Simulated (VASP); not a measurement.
# MoS2 (P6_3/mmc) in VASP: further runs

The runs below take MoS2 through vibrations by perturbation theory, with PBEsol.

Program: VASP 6.6.1. These are calculated values, not measurements. Logs are shortened: lines on timing, memory, paths and dates and some standing lists are left out, and cuts for length are marked.

## Step 1: The cell of the first run

It takes space group P6_3/mmc (No. 194, hexagonal). Conventional cell: a = 3.126 Å, b = 3.126 Å, c = 12.517 Å, α = 90.00°, β = 90.00°, γ = 120.00°. Mo (site symmetry -6m2) has 6 S at 2.39 Å and 6 Mo at 3.13 Å within 3.2 Å. Within 3.2 Å of S (site symmetry 3m) lie 3 Mo at 2.39 Å and 7 S at 3.13 Å.

## Step 2: Vibrations by perturbation theory, PBEsol (17.65 Å³/atom)

Contents of INCAR:

```
SYSTEM = MoS2
  PREC = Accurate
  ENCUT = 520
  EDIFF = 1E-8
  ISMEAR = 0
  SIGMA = 0.01
  LREAL = .FALSE.
  LASPH = .TRUE.
  NELM = 60
  ALGO = Normal
  ISIF = 2
  LWAVE = .FALSE.
  LCHARG = .FALSE.
  GGA = PS
  IBRION = 8
  NSW = 1
```

Contents of KPOINTS:

```
Automatic mesh
0
G
  8 8 2
  0 0 0
```

Contents of POSCAR:

```
MoS2
1.0
    3.1256515069      0.0000000000      0.0000000000
   -1.5628257535      2.7068936084      0.0000000000
    0.0000000000      0.0000000000     12.5174633083
Mo S
2 4
Direct
    0.3333333333      0.6666666667      0.2500000000
    0.6666666667      0.3333333333      0.7500000000
    0.3333333333      0.6666666667      0.6250312376
    0.6666666667      0.3333333333      0.1250312376
    0.3333333333      0.6666666667      0.8749687624
    0.6666666667      0.3333333333      0.3749687624
```

Potentials or basis: VASP PAW PBE potentials, release 64 (Mo_sv, S).

Started as:

```bash
> cat potpaw_PBE.64/Mo_sv/POTCAR potpaw_PBE.64/S/POTCAR > POTCAR
> mpirun -np 1 vasp_std > vasp.out
```

OUTCAR:

```text
SYSTEM = MoS2
   PREC = Accurate
   ENCUT = 520
   EDIFF = 1E-8
   ISMEAR = 0
   LREAL = .FALSE.
   LASPH = .TRUE.
   NELM = 60
   ISIF = 2
   GGA = PS
   IBRION = 8
   NSW = 1

 ion  position               nearest neighbor table
   1  0.333  0.667  0.250-   4 2.39   6 2.39   4 2.39   6 2.39   4 2.39   6 2.39
   2  0.667  0.333  0.750-   3 2.39   5 2.39   3 2.39   5 2.39   3 2.39   5 2.39
   3  0.333  0.667  0.625-   2 2.39   2 2.39   2 2.39
   4  0.667  0.333  0.125-   1 2.39   1 2.39   1 2.39
   5  0.333  0.667  0.875-   2 2.39   2 2.39   2 2.39
   6  0.667  0.333  0.375-   1 2.39   1 2.39   1 2.39

  LATTYP: Found a hexagonal cell.
 ALAT       =     3.1256515069
 C/A-ratio  =     4.0047533388

  Lattice vectors:

 A1 = (   3.1256515069,   0.0000000000,   0.0000000000)
 A2 = (  -1.5628257535,   2.7068936084,   0.0000000000)
 A3 = (   0.0000000000,   0.0000000000,  12.5174633083)

Analysis of symmetry for initial positions (statically):
=====================================================================
 Subroutine PRICEL returns:
 Original cell was already a primitive cell.

 Routine SETGRP: Setting up the symmetry group for a
 hexagonal supercell.

 Subroutine GETGRP returns: Found 24 space group operations
 (whereof 12 operations were pure point group operations)
 out of a pool of 24 trial point group operations.

The static configuration has the point symmetry D_3d.
 The point group associated with its full space group is D_6h.

Analysis of symmetry for dynamics (positions and initial velocities):
=====================================================================
 Subroutine PRICEL returns:
 Original cell was already a primitive cell.

 Routine SETGRP: Setting up the symmetry group for a
 hexagonal supercell.

 Subroutine GETGRP returns: Found 24 space group operations
 (whereof 12 operations were pure point group operations)
 out of a pool of 24 trial point group operations.

The dynamic configuration has the point symmetry D_3d.
 The point group associated with its full space group is D_6h.

 Subroutine INISYM returns: Found 24 space group operations
 (whereof 12 operations are pure point group operations),
 and found     1 'primitive' translations

----------------------------------------------------------------------------------------

                                     Primitive cell

  volume of cell :     105.9078

  direct lattice vectors                    reciprocal lattice vectors
     3.125651507  0.000000000  0.000000000     0.319933300  0.184713577  0.000000000
    -1.562825754  2.706893608  0.000000000     0.000000000  0.369427153  0.000000000
     0.000000000  0.000000000 12.517463308     0.000000000  0.000000000  0.079888391

  length of vectors
     3.125651507  3.125651507 12.517463308     0.369427153  0.369427153  0.079888391

  position of ions in fractional coordinates (direct lattice)
     0.333333333  0.666666667  0.250000000
     0.666666667  0.333333333  0.750000000
     0.333333333  0.666666667  0.625031238
     0.666666667  0.333333333  0.125031238
     0.333333333  0.666666667  0.874968762
     0.666666667  0.333333333  0.374968762

  ion indices of the primitive-cell ions
   primitive index   ion index
[... 134 lines left out ...]
      2     -53.8209      2.00000
      3     -28.0437      2.00000
      4     -28.0436      2.00000
      5     -27.7599      2.00000
      6     -27.7599      2.00000
[... 669 lines left out ...]
     30       9.9156      0.00000
     31      10.4211      0.00000

------------------------ aborting loop because EDIFF is reached ----------------------------------------

  FORCE on cell =-STRESS in cart. coord.  units (eV):
  Direction    XX          YY          ZZ          XY          YZ          ZX
  --------------------------------------------------------------------------------------
  -------------------------------------------------------------------------------------
  Total        0.9638005      0.9638005      0.0957370     -0.0000000      0.0000000      0.0000000
  in kB       14.5804073     14.5804073      1.4483120     -0.0000000      0.0000000      0.0000000
  external PRESSURE =      10.2030422 kB  Pullay stress =       0.0000000 kB

 VOLUME and BASIS-vectors are now :
 -----------------------------------------------------------------------------
  energy-cutoff  :      520.00
  volume of cell :      105.91
      direct lattice vectors                 reciprocal lattice vectors
     3.125651507  0.000000000  0.000000000     0.319933300  0.184713577  0.000000000
    -1.562825754  2.706893608  0.000000000     0.000000000  0.369427153  0.000000000
     0.000000000  0.000000000 12.517463308     0.000000000  0.000000000  0.079888391

 POSITION                                       TOTAL-FORCE (eV/Angst)
 -----------------------------------------------------------------------------------
     -0.00000      1.80460      3.12937        -0.000000      0.000000      0.000000
      1.56283      0.90230      9.38810         0.000000     -0.000000      0.000000
     -0.00000      1.80460      7.82381         0.000000     -0.000000     -0.000851
      1.56283      0.90230      1.56507         0.000000      0.000000     -0.000851
     -0.00000      1.80460     10.95239        -0.000000      0.000000      0.000851
      1.56283      0.90230      4.69366         0.000000      0.000000      0.000851
 -----------------------------------------------------------------------------------
    total drift:                               -0.000000      0.000000     -0.000000

  FREE ENERGIE OF THE ION-ELECTRON SYSTEM (eV)
  ---------------------------------------------------
  free  energy   TOTEN  =       -46.8994881761 eV

  energy  without entropy=      -46.8994881761  energy(sigma->0) =      -46.89948818

[... ionic steps 2 to 9 ...]

--------------------------------------- Ionic step       10  -------------------------------------------

------------------------ aborting loop because EDIFF is reached ----------------------------------------

[... ionic steps 11 to 11 ...]

--------------------------------------- Ionic step       12  -------------------------------------------

 Free energy of the ion-electron system (eV)
  ---------------------------------------------------
  ---------------------------------------------------
  free energy    TOTEN  =        -0.15026599 eV

  energy without entropy =       -0.15026599

------------------------ aborting loop because EDIFF is reached ----------------------------------------

 INTERNAL STRAIN TENSOR  FOR ION    3  DIRECTION 3   (eV/Angst):
 -----------------------------------------------------------------------------
    10.59530 -0.00000  0.00000
    -0.00000 10.59530  0.00000
     0.00000  0.00000 29.73689

 INTERNAL STRAIN TENSOR FOR ION    6 for displacements in x,y,z  (eV/Angst):
          X           Y           Z          XY          YZ          ZX
  --------------------------------------------------------------------------------
  x    -0.00000     0.00000     0.00000     3.41695     0.00000   -13.63457
  y     3.41695    -3.41695     0.00000     0.00000   -15.25807     0.00000
  z   -10.59530   -10.59530   -29.73689     0.00000    -0.00000    -0.00000

 SECOND DERIVATIVES (NOT SYMMETRIZED)
 ------------------------------------
               1X          1Y          1Z          2X          2Y          2Z          3X          3Y          3Z          4X          4Y          4Z          5X          5Y          5Z          6X          6Y          6Z
  1X   -21.169811    0.000000    0.000000    0.035959   -0.000000    0.000000    0.032524   -0.000000    0.000000   10.534402   -0.000000   -0.000000    0.032524   -0.000000    0.000000   10.534402   -0.000000    0.000000
  1Y     0.000000  -21.169811    0.000000   -0.000000    0.035959    0.000000   -0.000000    0.032524   -0.000000   -0.000000   10.534402    0.000000   -0.000000    0.032524    0.000000   -0.000000   10.534402   -0.000000
  1Z     0.000000    0.000000  -31.390564    0.000000    0.000000    0.132277   -0.000000   -0.000000   -0.089332    0.000000    0.000000   15.718475    0.000000    0.000000   -0.089332   -0.000000    0.000000   15.718475
  2X     0.035959   -0.000000    0.000000  -21.169811    0.000000    0.000000   10.534402   -0.000000    0.000000    0.032524   -0.000000    0.000000   10.534402   -0.000000   -0.000000    0.032524   -0.000000    0.000000
  2Y    -0.000000    0.035959    0.000000    0.000000  -21.169811    0.000000   -0.000000   10.534402   -0.000000   -0.000000    0.032524    0.000000   -0.000000   10.534402    0.000000   -0.000000    0.032524   -0.000000
  2Z     0.000000    0.000000    0.132277    0.000000    0.000000  -31.390564   -0.000000    0.000000   15.718475    0.000000    0.000000   -0.089332    0.000000    0.000000   15.718475   -0.000000   -0.000000   -0.089332
  3X     0.030358   -0.000000    0.000000   10.526177   -0.000000    0.000000  -10.137308    0.000000    0.000000   -0.018744    0.000000   -0.000000   -0.449650    0.000000    0.000000    0.049166   -0.000000   -0.000000
  3Y    -0.000000    0.030358   -0.000000   -0.000000   10.526177    0.000000    0.000000  -10.137308    0.000000    0.000000   -0.018744   -0.000000    0.000000   -0.449650    0.000000   -0.000000    0.049166   -0.000000
  3Z     0.000000   -0.000000    0.017377    0.000000    0.000000   15.612862    0.000000   -0.000000  -17.675764   -0.000000   -0.000000    0.071402    0.000000   -0.000000    1.828567   -0.000000    0.000000    0.145556
  4X    10.526177   -0.000000   -0.000000    0.030358   -0.000000   -0.000000   -0.018744    0.000000    0.000000  -10.137308    0.000000   -0.000000    0.049166   -0.000000   -0.000000   -0.449650    0.000000    0.000000
  4Y    -0.000000   10.526177    0.000000   -0.000000    0.030358    0.000000    0.000000   -0.018744    0.000000    0.000000  -10.137308   -0.000000   -0.000000    0.049166   -0.000000    0.000000   -0.449650   -0.000000
  4Z     0.000000   -0.000000   15.612862   -0.000000    0.000000    0.017377   -0.000000    0.000000    0.071402   -0.000000    0.000000  -17.675764   -0.000000    0.000000    0.145556    0.000000    0.000000    1.828567
  5X     0.030358   -0.000000   -0.000000   10.526177   -0.000000   -0.000000   -0.449650    0.000000    0.000000    0.049166   -0.000000   -0.000000  -10.137308    0.000000   -0.000000   -0.018744    0.000000    0.000000
  5Y    -0.000000    0.030358    0.000000   -0.000000   10.526177    0.000000    0.000000   -0.449650   -0.000000   -0.000000    0.049166   -0.000000    0.000000  -10.137308   -0.000000    0.000000   -0.018744    0.000000
  5Z    -0.000000    0.000000    0.017377    0.000000   -0.000000   15.612862    0.000000    0.000000    1.828567   -0.000000    0.000000    0.145556   -0.000000    0.000000  -17.675764   -0.000000    0.000000    0.071402
  6X    10.526177   -0.000000    0.000000    0.030358   -0.000000    0.000000    0.049166   -0.000000   -0.000000   -0.449650    0.000000    0.000000   -0.018744    0.000000   -0.000000  -10.137308    0.000000    0.000000
  6Y    -0.000000   10.526177    0.000000   -0.000000    0.030358   -0.000000   -0.000000    0.049166   -0.000000    0.000000   -0.449650    0.000000    0.000000   -0.018744   -0.000000    0.000000  -10.137308    0.000000
  6Z     0.000000    0.000000   15.612862    0.000000   -0.000000    0.017377   -0.000000    0.000000    0.145556    0.000000   -0.000000    1.828567   -0.000000   -0.000000    0.071402    0.000000   -0.000000  -17.675764

 Eigenvectors and eigenvalues of the dynamical matrix
 ----------------------------------------------------

   1 f  =   14.193569 THz    89.180827 2PiTHz  473.446516 cm-1    58.699860 meV
             X         Y         Z           dx          dy          dz
     -0.000000  1.804596  3.129366     0.000000    0.000000   -0.444271
      1.562826  0.902298  9.388097    -0.000000   -0.000000    0.444271
     -0.000000  1.804596  7.823806     0.000000    0.000000   -0.388988
      1.562826  0.902298  1.565074    -0.000000   -0.000000    0.388988
     -0.000000  1.804596 10.952389     0.000000    0.000000   -0.388988
      1.562826  0.902298  4.693658    -0.000000   -0.000000    0.388988
[... 145 lines left out ...]
  18 f/i=    0.002794 THz     0.017553 2PiTHz    0.093184 cm-1     0.011553 meV
             X         Y         Z           dx          dy          dz
     -0.000000  1.804596  3.129366    -0.415174   -0.356637   -0.000000
      1.562826  0.902298  9.388097    -0.415174   -0.356637   -0.000000
     -0.000000  1.804596  7.823806    -0.240141   -0.206283   -0.000000
      1.562826  0.902298  1.565074    -0.240141   -0.206283   -0.000000
     -0.000000  1.804596 10.952389    -0.240141   -0.206283   -0.000000
      1.562826  0.902298  4.693658    -0.240141   -0.206283   -0.000000

--------------------------------------------------------------------------------------------------------

 ELASTIC MODULI CONTR FROM IONIC RELAXATION (kBar)
 Direction    XX          YY          ZZ          XY          YZ          ZX
 --------------------------------------------------------------------------------
 XX        -424.2889   -269.6477   -973.8052      0.0000      0.0000      0.0000
 YY        -269.6477   -424.2889   -973.8052      0.0000     -0.0000     -0.0000
 ZZ        -973.8052   -973.8052  -2733.0927      0.0000     -0.0000     -0.0000
 XY           0.0000      0.0000      0.0000    -77.3206     -0.0000     -0.0000
 YZ           0.0000     -0.0000     -0.0000     -0.0000  -1444.0733      0.0000
 ZX           0.0000     -0.0000     -0.0000     -0.0000      0.0000  -1153.1164
 --------------------------------------------------------------------------------
```

Run time: 15 min. Hardware: 1 thread of Intel Xeon 6975P-C (Granite Rapids), shared host; peak memory 0.59 GiB.

Results:

```
Highest phonon frequency at Γ, LO-TO splitting left out : 473 cm⁻¹
```

Phonon frequencies in cm⁻¹ (negative: imaginary):
```tsv
q point	frequencies
(0.000, 0.000, 0.000)	0 0 0 27 27 38 286 286 288 288 387 387 387 387 406 407 470 473
```

Caveat: the cell stands under pressure or tension, which shifts response properties; the PAW data sets were made with another functional, which shifts forces and pressure a little; this functional lacks dispersion, which binds layers or chains, so the pressure and a relaxed spacing across them are unreliable.

(Continued in part 2 of 2.)
